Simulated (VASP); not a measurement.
# B (R-3m) in VASP: notebook

Aim: see how the results for B move with the level of theory and the settings. Levels: r2SCAN, r2SCAN0. Tasks: single point.

Program: VASP 6.6.1. These are calculated values, not measurements. Logs are shortened: lines on timing, memory, paths and dates and some standing lists are left out, and cuts for length are marked.

## Step 1: The cell of the first run

Symmetry: R-3m, No. 166, trigonal system. Conventional cell: a = 4.899 Å, b = 4.899 Å, c = 12.513 Å, α = 90.00°, β = 90.00°, γ = 120.00°. B (site symmetry m) has 6 B at 1.67 to 1.80 Å within 2.2 Å. B (site symmetry m) has 7 B at 1.77 to 2.02 Å within 2.4 Å.

## Step 2: Single point, r2SCAN

File POSCAR:

```
B
1.0
    2.4495216045      1.4142319577      4.1710813794
   -2.4495216045      1.4142319577      4.1710813794
    0.0000000000     -2.8284639154      4.1710813794
B
12
Direct
    0.0098385657      0.6544402899      0.0098385657
    0.0098385657      0.0098385657      0.6544402899
    0.6544402899      0.0098385657      0.0098385657
    0.9901614343      0.3455597101      0.9901614343
    0.3455597101      0.9901614343      0.9901614343
    0.9901614343      0.9901614343      0.3455597101
    0.2204860271      0.6317957864      0.2204860271
    0.2204860271      0.2204860271      0.6317957864
    0.6317957864      0.2204860271      0.2204860271
    0.7795139729      0.3682042136      0.7795139729
    0.3682042136      0.7795139729      0.7795139729
    0.7795139729      0.7795139729      0.3682042136
```

File INCAR.step1:

```
PREC = Accurate
ENCUT = 520
ISMEAR = -1
SIGMA = 0.1
LREAL = F
LASPH = T
NELM = 80
NBANDS = 30
GGA = PE
ALGO = Normal
EDIFF = 1E-4
LWAVE = T
LCHARG = F
```

File INCAR.step2:

```
PREC = Accurate
ENCUT = 520
EDIFF = 1E-7
ISMEAR = -1
SIGMA = 0.1
LREAL = F
LASPH = T
NELM = 80
ALGO = Normal
ISIF = 2
LWAVE = F
LCHARG = F
METAGGA = R2SCAN
LMIXTAU = T
NBANDS = 30
ISTART = 1
```

File KPOINTS:

```
Automatic mesh
0
Gamma
  3 3 3
```

Potentials or basis: VASP PAW PBE potentials, release 64 (B).

The run is started by

```bash
cat potpaw_PBE.64/B/POTCAR > POTCAR
cp INCAR.step1 INCAR
mpirun -np 1 vasp_std > vasp.out
cp INCAR.step2 INCAR
mpirun -np 1 vasp_std > vasp.out
```

OUTCAR:

```text
PREC = Accurate
   ENCUT = 520
   EDIFF = 1E-7
   ISMEAR = -1
   LREAL = F
   LASPH = T
   NELM = 80
   ISIF = 2
   METAGGA = R2SCAN
   ISTART = 1

 ion  position               nearest neighbor table
   1  0.010  0.654  0.010-   4 1.67   2 1.74   3 1.74   7 1.79  11 1.80  12 1.80
   2  0.010  0.010  0.654-   6 1.67   3 1.74   1 1.74   8 1.79  10 1.80  11 1.80
   3  0.654  0.010  0.010-   5 1.67   2 1.74   1 1.74   9 1.79  10 1.80  12 1.80
   4  0.990  0.346  0.990-   1 1.67   6 1.74   5 1.74  10 1.79   9 1.80   8 1.80
   5  0.346  0.990  0.990-   3 1.67   6 1.74   4 1.74  11 1.79   7 1.80   8 1.80
   6  0.990  0.990  0.346-   2 1.67   4 1.74   5 1.74  12 1.79   9 1.80   7 1.80
   7  0.220  0.632  0.220-  11 1.77  12 1.77   1 1.79   5 1.80   6 1.80   8 2.02   9 2.02
   8  0.220  0.220  0.632-  10 1.77  11 1.77   2 1.79   4 1.80   5 1.80   7 2.02   9 2.02
   9  0.632  0.220  0.220-  10 1.77  12 1.77   3 1.79   4 1.80   6 1.80   8 2.02   7 2.02
  10  0.780  0.368  0.780-   9 1.77   8 1.77   4 1.79   3 1.80   2 1.80  12 2.02  11 2.02
  11  0.368  0.780  0.780-   7 1.77   8 1.77   5 1.79   1 1.80   2 1.80  12 2.02  10 2.02
  12  0.780  0.780  0.368-   7 1.77   9 1.77   6 1.79   3 1.80   1 1.80  10 2.02  11 2.02

  LATTYP: Found a trigonal (rhomboedric) cell.
 ALAT       =     5.0396555433
 COS(alpha) =     0.5275119417

  Lattice vectors:

 A1 = (   2.4495216045,   1.4142319577,   4.1710813794)
 A2 = (  -2.4495216045,   1.4142319577,   4.1710813794)
 A3 = (   0.0000000000,  -2.8284639154,   4.1710813794)

Analysis of symmetry for initial positions (statically):
=====================================================================
 Subroutine PRICEL returns:
 Original cell was already a primitive cell.

 Routine SETGRP: Setting up the symmetry group for a
 trigonal (rhombohedral) supercell.

 Subroutine GETGRP returns: Found 12 space group operations
 (whereof 12 operations were pure point group operations)
 out of a pool of 12 trial point group operations.

The static configuration has the point symmetry D_3d.

Analysis of symmetry for dynamics (positions and initial velocities):
=====================================================================
 Subroutine PRICEL returns:
 Original cell was already a primitive cell.

 Routine SETGRP: Setting up the symmetry group for a
 trigonal (rhombohedral) supercell.

 Subroutine GETGRP returns: Found 12 space group operations
 (whereof 12 operations were pure point group operations)
 out of a pool of 12 trial point group operations.

The dynamic configuration has the point symmetry D_3d.

 Subroutine INISYM returns: Found 12 space group operations
 (whereof 12 operations are pure point group operations),
 and found     1 'primitive' translations

----------------------------------------------------------------------------------------

                                     Primitive cell

  volume of cell :      86.6966

  direct lattice vectors                    reciprocal lattice vectors
     2.449521605  1.414231958  4.171081379     0.204121490  0.117849597  0.079915327
    -2.449521605  1.414231958  4.171081379    -0.204121490  0.117849597  0.079915327
     0.000000000 -2.828463915  4.171081379     0.000000000 -0.235699195  0.079915327

  length of vectors
     5.039655543  5.039655543  5.039655543     0.248878625  0.248878625  0.248878625

  position of ions in fractional coordinates (direct lattice)
     0.009838566  0.654440290  0.009838566
     0.009838566  0.009838566  0.654440290
     0.654440290  0.009838566  0.009838566
     0.990161434  0.345559710  0.990161434
     0.345559710  0.990161434  0.990161434
     0.990161434  0.990161434  0.345559710
     0.220486027  0.631795786  0.220486027
     0.220486027  0.220486027  0.631795786
     0.631795786  0.220486027  0.220486027
     0.779513973  0.368204214  0.779513973
     0.368204214  0.779513973  0.779513973
     0.779513973  0.779513973  0.368204214

  ion indices of the primitive-cell ions
   primitive index   ion index
                 1           1
                 2           2
                 3           3
                 4           4
                 5           5
                 6           6
                 7           7
                 8           8
                 9           9
                10          10
                11          11
                12          12

----------------------------------------------------------------------------------------

 KPOINTS: Automatic mesh

Automatic generation of k-mesh.
 Grid dimensions read from file:
 generate k-points for:    3    3    3

 Generating k-lattice:

  Cartesian coordinates                     Fractional coordinates (reciprocal lattice)
     0.068040497  0.039283199  0.026638442     0.333333333  0.000000000  0.000000000
    -0.068040497  0.039283199  0.026638442     0.000000000  0.333333333  0.000000000
     0.000000000 -0.078566398  0.026638442     0.000000000  0.000000000  0.333333333

  Length of vectors
     0.082959542  0.082959542  0.082959542

  Shift w.r.t. Gamma in fractional coordinates (k-lattice)
     0.000000000  0.000000000  0.000000000

 Subroutine IBZKPT returns following result:
 ===========================================

 Found      6 irreducible k-points:

 Following reciprocal coordinates:
            Coordinates               Weight
  0.000000  0.000000  0.000000      1.000000
  0.333333  0.000000  0.000000      6.000000
  0.333333  0.333333  0.000000      6.000000
 -0.333333  0.333333  0.000000      6.000000
  0.333333  0.333333  0.333333      2.000000
 -0.333333  0.333333  0.333333      6.000000
   k-points           NKPTS =      6   k-points in BZ     NKDIM =      6   number of bands    NBANDS=     30
   number of dos      NEDOS =    301   number of ions     NIONS =     12
   total plane-waves  NPLWV =  64000
   dimension x,y,z NGX =    40 NGY =   40 NGZ =   40
   dimension x,y,z NGXF=    80 NGYF=   80 NGZF=   80
   ions per type =              12
   NGX,Y,Z   is equivalent  to a cutoff of  13.20, 13.20, 13.20 a.u.
   NGXF,Y,Z  is equivalent  to a cutoff of  26.39, 26.39, 26.39 a.u.
 SYSTEM =  unknown system
   PREC   = accura    normal or accurate (medium, high low for compatibility)
   ISTART =      1    job   : 0-new  1-cont  2-samecut
   ICHARG =      0    charge: 1-file 2-atom 10-const
   ISPIN  =      1    spin polarized calculation?
   LNONCOLLINEAR =      F non collinear calculations
   LSORBIT =      F    spin-orbit coupling
   LASPH  =      T    aspherical Exc in radial PAW
   ENCUT  =  520.0 eV  38.22 Ry    6.18 a.u.   9.37  9.37  9.37*2*pi/ulx,y,z
   NELM   =     80;   NELMIN=  2; NELMDL=  0     # of ELM steps
   EDIFF  = 0.1E-06   stopping-criterion for ELM
   LREAL  =      F    real-space projection
   EDIFFG = 0.1E-05   stopping-criterion for IOM
   NSW    =      0    number of steps for IOM
   IBRION =     -1    ionic relax: 0-MD 1-quasi-New 2-CG
   NFREE  =      0    steps in history (QN), initial steepest desc. (CG)
   ISIF   =      2    stress and relaxation
   ISYM   =      2    0-nonsym 1-usesym 2-fastsym
   POTIM  = 0.5000    time-step for ionic-motion
   TEBEG  =    0.0;   TEEND  =   0.0 temperature during run
   PSTRESS=    0.0 pullay stress
   NELECT =      36.0000    total number of electrons
   NUPDOWN=      -1.0000    fix difference up-down
   EMIN   =  10.00;   EMAX   =-10.00  energy-range for DOS
   EFERMI =   0.00;   METHOD = LEGACY
   ISMEAR =    -1;   SIGMA  =   0.10  broadening in eV -4-tet -1-fermi 0-gaus
   EFERMI_NEDOS =   21; number of points for ismear=-14 and -15
   IALGO  =     38    algorithm
   IMIX   =      4    mixing-type and parameters
     AMIX     =   0.40;   BMIX     =  1.00
     AMIX_MAG =   1.60;   BMIX_MAG =  1.00
  volume/ion in A,a.u.               =       7.22        48.75
  Fermi-wavevector in a.u.,A,eV,Ry     =   1.221354  2.308025 20.295902  1.491707
  Thomas-Fermi vector in A             =   2.356540
   LORBIT       =      0    0 simple, 1 ext, 2 COOP (PROOUT), +10 PAW based schemes
   METAGGA = R2SCAN    functional components
   LHFCALC =     F    Hartree Fock is set to
   AEXX    =    0.0000 exact exchange contribution
   IVDW    =     0    specifies the selected vdW correction
   LEPSILON=     F    determine dielectric tensor
   LRPA    =     F    only Hartree local field effects (RPA)
 non-spin polarized calculation
  energy-cutoff  :      520.00
  volume of cell :       86.70
 maximum number of plane-waves:      2348
 NGX is ok and might be reduce to    40

 number of electron      36.0000000 magnetization

 Free energy of the ion-electron system (eV)
  ---------------------------------------------------
  ext. energy  EPLUGINS =         0.00000000
  ---------------------------------------------------
  free energy    TOTEN  =       -88.18616496 eV

  energy without entropy =      -88.18610709  energy(sigma->0) =      -88.18613602

 E-fermi :   6.6617     XC(G=0): -12.3075

 val. band max:        5.8008204656   @ k =   0.3333   0.3333   0.3333
 cond. band min:       7.5759403683   @ k =   0.0000   0.0000   0.0000
 fundamental gap:      1.7751199026
 Fermi energy:         6.6616596360

 k-point     1 :       0.0000    0.0000    0.0000
  band No.  band energies     occupation
      1     -11.2637      2.00000
      2      -5.2306      2.00000
      3      -4.9666      2.00000
      4      -4.9666      2.00000
      5      -3.6792      2.00000
      6      -3.0613      2.00000
[... 22 lines left out ...]
     29      16.2910      0.00000
     30      16.8404      0.00000
[... 134 lines left out ...]
  band No.  band energies     occupation
      1     -10.2470      2.00000
      2      -7.5776      2.00000
      3      -6.9782      2.00000
      4      -5.8252      2.00000
      5      -4.3028      2.00000
      6      -1.7566      2.00000
[... 22 lines left out ...]
     29      15.6062      0.00000
     30      16.4065      0.00000

------------------------ aborting loop because EDIFF is reached ----------------------------------------

  FORCE on cell =-STRESS in cart. coord.  units (eV):
  Direction    XX          YY          ZZ          XY          YZ          ZX
  --------------------------------------------------------------------------------------
  -------------------------------------------------------------------------------------
  Total        0.2410751      0.2410751     -0.1977364      0.0000000      0.0000000      0.0000000
  in kB        4.4551366      4.4551366     -3.6542259      0.0000000      0.0000000      0.0000000
  external PRESSURE =       1.7520158 kB  Pullay stress =       0.0000000 kB

 VOLUME and BASIS-vectors are now :
 -----------------------------------------------------------------------------
  energy-cutoff  :      520.00
  volume of cell :       86.70
      direct lattice vectors                 reciprocal lattice vectors
     2.449521605  1.414231958  4.171081379     0.204121490  0.117849597  0.079915327
    -2.449521605  1.414231958  4.171081379    -0.204121490  0.117849597  0.079915327
     0.000000000 -2.828463915  4.171081379     0.000000000 -0.235699195  0.079915327

 POSITION                                       TOTAL-FORCE (eV/Angst)
 -----------------------------------------------------------------------------------
     -1.57897      0.91162      2.81180         0.024924     -0.014390      0.032982
      0.00000     -1.82323      2.81180         0.000000      0.028780      0.032982
      1.57897      0.91162      2.81180        -0.024924     -0.014390      0.032982
      1.57897     -0.91162      9.70145        -0.024924      0.014390     -0.032982
     -1.57897     -0.91162      9.70145         0.024924      0.014390     -0.032982
      0.00000      1.82323      9.70145         0.000000     -0.028780     -0.032982
     -1.00751      0.58169      4.47460        -0.049289      0.028457      0.015706
      0.00000     -1.16337      4.47460         0.000000     -0.056914      0.015706
      1.00751      0.58169      4.47460         0.049289      0.028457      0.015706
      1.00751     -0.58169      8.03864         0.049289     -0.028457     -0.015706
     -1.00751     -0.58169      8.03864        -0.049289     -0.028457     -0.015706
      0.00000      1.16337      8.03864         0.000000      0.056914     -0.015706
 -----------------------------------------------------------------------------------
    total drift:                                0.000000      0.000000      0.000000

  FREE ENERGIE OF THE ION-ELECTRON SYSTEM (eV)
  ---------------------------------------------------
  free  energy   TOTEN  =       -88.1861649641 eV

  energy  without entropy=      -88.1861070852  energy(sigma->0) =      -88.18613602
```

Run time: 84 s. Hardware: 1 thread of Oxide Virtual Turin-like, shared host; peak memory 0.2 GiB.

What came out:

```yaml
Free_energy: -88.1862 eV
Pressure: 0.2 GPa
Largest_force: 0.059 eV/Å
Band_gap_on_the_k_mesh: 1.78 eV (least direct gap 2.05 eV)
```

Forces in eV/Å, atoms in the order of the input:
```
B    0.025 -0.014  0.033
B    0.000  0.029  0.033
B   -0.025 -0.014  0.033
B   -0.025  0.014 -0.033
B    0.025  0.014 -0.033
B    0.000 -0.029 -0.033
B   -0.049  0.028  0.016
B    0.000 -0.057  0.016
B    0.049  0.028  0.016
B    0.049 -0.028 -0.016
B   -0.049 -0.028 -0.016
B    0.000  0.057 -0.016
```

Levels at points of the mesh, in eV from the valence-band top:
```csv
k point,band 14,band 15,band 16,band 17,band 18,band 19,band 20,band 21,band 22,band 23
"(0.00, 0.00, 0.00)",-4.53,-1.28,-0.82,-0.82,-0.28,1.78,5.01,5.01,5.22,5.22
```

Caveat: the k points lie up to 0.52 Å⁻¹ apart; the PAW data sets were made with another functional, which shifts forces and pressure a little. A k mesh can miss the band edges.

## Step 3: Single point, r2SCAN0

POSCAR is that of step 2.

File INCAR.step1:

```
PREC = Accurate
ENCUT = 520
EDIFF = 1E-5
ISMEAR = -1
SIGMA = 0.1
LREAL = F
LASPH = T
NELM = 60
ALGO = Normal
ISIF = 2
LWAVE = T
GGA = PE
NBANDS = 30
```

File INCAR.step2:

```
PREC = Accurate
ENCUT = 520
EDIFF = 1E-6
ISMEAR = -1
SIGMA = 0.1
LREAL = F
LASPH = T
NELM = 60
ALGO = Normal
ISIF = 2
LWAVE = F
LCHARG = T
METAGGA = R2SCAN
LHFCALC = T
AEXX = 0.25
LMIXTAU = T
PRECFOCK = Fast
LELF = T
LVHAR = T
ISTART = 1
NBANDS = 30
```

File KPOINTS:

```
regular mesh
0
Gamma
  3 3 3
```

Potentials or basis: VASP PAW PBE potentials, release 64 (B).

The run is started by

```bash
cat potpaw_PBE.64/B/POTCAR > POTCAR
cp INCAR.step1 INCAR
mpirun -np 1 vasp_std > vasp.out
cp INCAR.step2 INCAR
mpirun -np 1 vasp_std > vasp.out
```

OUTCAR:

```text
PREC = Accurate
   ENCUT = 520
   EDIFF = 1E-6
   ISMEAR = -1
   LREAL = F
   LASPH = T
   NELM = 60
   ISIF = 2
   METAGGA = R2SCAN
   LHFCALC = T
   AEXX = 0.25
   PRECFOCK = Fast
   ISTART = 1

 ion  position               nearest neighbor table
   1  0.010  0.654  0.010-   4 1.67   2 1.74   3 1.74   7 1.79  11 1.80  12 1.80
[... 417 lines left out ...]
  in kB      -25.2679636    -25.2679636    -29.5675006      0.0000000      0.0000000      0.0000000
  external PRESSURE =     -26.7011426 kB  Pullay stress =       0.0000000 kB

 VOLUME and BASIS-vectors are now :
 -----------------------------------------------------------------------------
  energy-cutoff  :      520.00
  volume of cell :       86.70
      direct lattice vectors                 reciprocal lattice vectors
     2.449521605  1.414231958  4.171081379     0.204121490  0.117849597  0.079915327
    -2.449521605  1.414231958  4.171081379    -0.204121490  0.117849597  0.079915327
     0.000000000 -2.828463915  4.171081379     0.000000000 -0.235699195  0.079915327

 POSITION                                       TOTAL-FORCE (eV/Angst)
 -----------------------------------------------------------------------------------
     -1.57897      0.91162      2.81180        -0.003218      0.001858      0.061498
      0.00000     -1.82323      2.81180         0.000000     -0.003715      0.061498
      1.57897      0.91162      2.81180         0.003218      0.001858      0.061498
      1.57897     -0.91162      9.70145         0.003218     -0.001858     -0.061498
     -1.57897     -0.91162      9.70145        -0.003218     -0.001858     -0.061498
      0.00000      1.82323      9.70145         0.000000      0.003715     -0.061498
     -1.00751      0.58169      4.47460        -0.115355      0.066600     -0.010216
      0.00000     -1.16337      4.47460         0.000000     -0.133201     -0.010216
      1.00751      0.58169      4.47460         0.115355      0.066600     -0.010216
      1.00751     -0.58169      8.03864         0.115355     -0.066600      0.010216
     -1.00751     -0.58169      8.03864        -0.115355     -0.066600      0.010216
      0.00000      1.16337      8.03864         0.000000      0.133201      0.010216
 -----------------------------------------------------------------------------------
    total drift:                               -0.000000      0.000000      0.000000

  FREE ENERGIE OF THE ION-ELECTRON SYSTEM (eV)
  ---------------------------------------------------
  free  energy   TOTEN  =       -98.7973445545 eV

  energy  without entropy=      -98.7973443948  energy(sigma->0) =      -98.79734447
```

OSZICAR.step1:

```text
N       E                     dE             d eps       ncg     rms          rms(c)
DAV:   1     0.737753263475E+02    0.73775E+02   -0.16369E+04   360   0.110E+03
DAV:   2    -0.797859314410E+02   -0.15356E+03   -0.14638E+03   452   0.221E+02
DAV:   3    -0.851816869029E+02   -0.53958E+01   -0.53588E+01   480   0.375E+01
DAV:   4    -0.852173982412E+02   -0.35711E-01   -0.35672E-01   480   0.317E+00
DAV:   5    -0.852177744785E+02   -0.37624E-03   -0.37617E-03   468   0.313E-01    0.113E+01
DAV:   6    -0.813547727559E+02    0.38630E+01   -0.46060E+00   424   0.107E+01    0.622E+00
DAV:   7    -0.805398581203E+02    0.81491E+00   -0.22184E+00   440   0.713E+00    0.208E+00
DAV:   8    -0.805086467333E+02    0.31211E-01   -0.29290E-01   416   0.281E+00    0.469E-01
DAV:   9    -0.805090141765E+02   -0.36744E-03   -0.29291E-02   428   0.933E-01    0.166E-01
DAV:  10    -0.805092583743E+02   -0.24420E-03   -0.46093E-03   422   0.369E-01    0.410E-02
DAV:  11    -0.805093121962E+02   -0.53822E-04   -0.30740E-04   448   0.959E-02    0.206E-02
DAV:  12    -0.805092907768E+02    0.21419E-04   -0.94756E-05   460   0.513E-02    0.680E-03
DAV:  13    -0.805092972916E+02   -0.65148E-05   -0.19577E-05   400   0.217E-02
   1 F= -.80509297E+02 E0= -.80509249E+02  d E =-.974052E-04
```

Wall time 6.4 min (1 thread of Oxide Virtual Turin-like, shared host); peak memory 0.22 GiB.

Results:

| Property | Result |
| --- | --- |
| Free energy | -98.7973 eV |
| Pressure | -2.7 GPa |
| Largest force | 0.134 eV/Å |
| Band gap on the k mesh | 2.97 eV (least direct gap 3.28 eV) |

Forces in eV/Å, atoms in the order of the input:
```
B   -0.003  0.002  0.061
B    0.000 -0.004  0.061
B    0.003  0.002  0.061
B    0.003 -0.002 -0.061
B   -0.003 -0.002 -0.061
B    0.000  0.004 -0.061
B   -0.115  0.067 -0.010
B    0.000 -0.133 -0.010
B    0.115  0.067 -0.010
B    0.115 -0.067  0.010
B   -0.115 -0.067  0.010
B    0.000  0.133  0.010
```

Caveat: the k points lie up to 0.52 Å⁻¹ apart; the PAW data sets were made with another functional, which shifts forces and pressure a little.
